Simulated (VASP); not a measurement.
Ti, 2 atoms in the cell. It takes space group P6_3/mmc (No. 194, hexagonal). Conventional cell: a = 2.950 Å, b = 2.950 Å, c = 4.680 Å, α = 90.00°, β = 90.00°, γ = 120.00°. Within 3.8 Å of Ti (site symmetry -6m2) lie 12 Ti at 2.89 to 2.95 Å. 

* Program: VASP 6.6.1
* Task: relaxation of volume and atoms at fixed shape
* Functional: PBE
* Potentials or basis: VASP PAW PBE potentials, release 64 (Ti_sv)
* Cutoff: 500 eV
* k mesh: 10 × 10 × 5
* Occupations: fermi-dirac, width 0.05 eV
* Spin: no spin polarisation
* Dipole correction: no
* Further INCAR settings: ALGO = Normal; EDIFF = 1e-07; IBRION = 2; EDIFFG = -0.02; NSW = 60; ISIF = 8

Potentials or basis: VASP PAW PBE potentials, release 64 (Ti_sv).

Command:

```bash
$ cat potpaw_PBE.64/Ti_sv/POTCAR > POTCAR
$ mpirun -np 1 vasp_std > vasp.out
```

Hardware: 1 thread of Intel Xeon 8481C, on a shared host.

Task: How long does it take, and how much memory?

Result: Wall time 99 s on 1 thread of Intel Xeon 8481C, with other jobs on the host, peak memory 0.17 GiB. Counts: scf iterations 41, k points 42, ion steps 3.
